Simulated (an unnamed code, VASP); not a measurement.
Two plane-wave programs on ZrS

Contents of INCAR:

```
PREC = Accurate ; ENCUT = 520
EDIFF = 1E-6 ; ISMEAR = 0
SIGMA = 0.1 ; LREAL = F
LASPH = T ; NELM = 80
ALGO = Normal ; ISIF = 2
LWAVE = F ; LCHARG = T
GGA = PS ; LELF = T
LVHAR = T ; NBANDS = 16
```

KPOINTS

```
regular mesh
0
Gamma
  14 14 14
```

File POSCAR:

```
ZrS
1.0
    0.0000000000      2.6664573206      2.6664573206
    2.6664573206      0.0000000000      2.6664573206
    2.6664573206      2.6664573206      0.0000000000
Zr S
1 1
Direct
    0.0000000000      0.0000000000      0.0000000000
    0.5000000000      0.5000000000      0.5000000000
```

Input for the unnamed code:

```yaml
crystal:
  lattice:
    - [0.0, 2.6664573206, 2.6664573206]
    - [2.6664573206, 0.0, 2.6664573206]
    - [2.6664573206, 2.6664573206, 0.0]
  atoms:
    - { symbol: Zr, position: [0.0, 0.0, 0.0] }
    - { symbol: S, position: [0.5, 0.5, 0.5] }
basis:
  ecutwfc: 420
kpoints:
  mp_grid: { grid: [14, 14, 14] }
hamiltonian:
  xc: pbesol
scf:
  occupations: { method: gaussian, width: 0.1 }
output:
  forces: true
  stress: true
  eigenvalues: true
```

Alike in both runs: task single point; functional PBEsol; k mesh 14 × 14 × 14; occupations gaussian, width 0.1 eV; no spin polarisation.

|  | VASP | unnamed code |
| --- | --- | --- |
| version | VASP 6.6.1 | unnamed code |
| potentials or method | VASP PAW PBE potentials, release 64 (Zr_sv, S), cutoff 520 eV | scalar-relativistic, plane waves, PAW |
| valence electrons in the cell | 18 | 18 |

```tsv
	VASP	unnamed code	unnamed code less VASP
gap on the k mesh at the Fermi level (eV)	none	none	-
pressure (GPa)	-11.2	-11.4	-0.17
```

VASP's potentials were made for PBE, not for PBEsol. A gap of «none» marks a metal or a gap that the smearing closes.

Time and hardware:

- unnamed code: 7.4 s of wall time on 1 thread of an Intel Xeon Platinum 8259CL (Skylake/Cascade Lake), started by `dft run input.yaml --threads 1 --pin off --max-ram 2560MiB --backend cpu --events-out ev --progress --plain --runs-dir out`.

Each time is that of a single run on a shared host, so it is rough. A time includes anything else that the run computed. The unnamed code was a development build.
